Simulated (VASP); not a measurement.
Input of a VASP 6.6.1 run:

Contents of POSCAR:

```
TePb
1.0
    0.0000000000      3.3985503228      3.3985503228
    3.3985503228      0.0000000000      3.3985503228
    3.3985503228      3.3985503228      0.0000000000
Pb Te
1 1
Direct
    0.0000000000      0.0000000000      0.0000000000
    0.5000000000      0.5000000000      0.5000000000
```

INCAR.step1

```
SYSTEM = TePb
PREC = Accurate ; ENCUT = 520
EDIFF = 1E-5 ; ISMEAR = 0
SIGMA = 0.01 ; LREAL = .FALSE.
LASPH = .TRUE. ; NELM = 80
ALGO = Normal ; ISIF = 2
LWAVE = .TRUE. ; NBANDS = 17
GGA = PE ; KPAR = 4
```

INCAR.step2

```
SYSTEM = TePb
PREC = Accurate ; ENCUT = 520
EDIFF = 1E-6 ; ISMEAR = 0
SIGMA = 0.01 ; LREAL = .FALSE.
LASPH = .TRUE. ; NELM = 80
ALGO = Normal ; ISIF = 2
LWAVE = .FALSE. ; LCHARG = .TRUE.
GGA = PE ; LHFCALC = .TRUE.
HFSCREEN = 0.2079 ; PRECFOCK = Normal
LVHAR = .TRUE. ; NBANDS = 17
ISTART = 1 ; KPAR = 4
```

Contents of KPOINTS:

```
regular mesh
0
G
  6 6 6
  0 0 0
```

Potentials or basis: VASP PAW PBE potentials, release 64 (Pb_d, Te).

Run with:

```bash
$ cat potpaw_PBE.64/Pb_d/POTCAR potpaw_PBE.64/Te/POTCAR > POTCAR
$ cp INCAR.step1 INCAR
$ mpirun -np 4 vasp_std > vasp.out
$ cp INCAR.step2 INCAR
$ mpirun -np 4 vasp_std > vasp.out
```

Task: What does it give for the pressure?

Result: -4.1 GPa.

Task: Estimate the band gap on the k mesh.

Result: 1.39 eV.

Caveat: the cell differs from its parent crystal (strain +4.0%); the cell stands under tension; the structure was generated, so it needn't be the stable form of TePb; the PAW data sets were made with another functional, which shifts forces and pressure a little; spin-orbit coupling is left out, which moves the levels of the heavy elements. A k mesh can miss the band edges.

Timing: the HSE06 single point behind this (2 atoms in its input) took 37 min (wall time) on 4 MPI ranks of virtual AMD Turin. The host was shared with other jobs, which can slow a run.
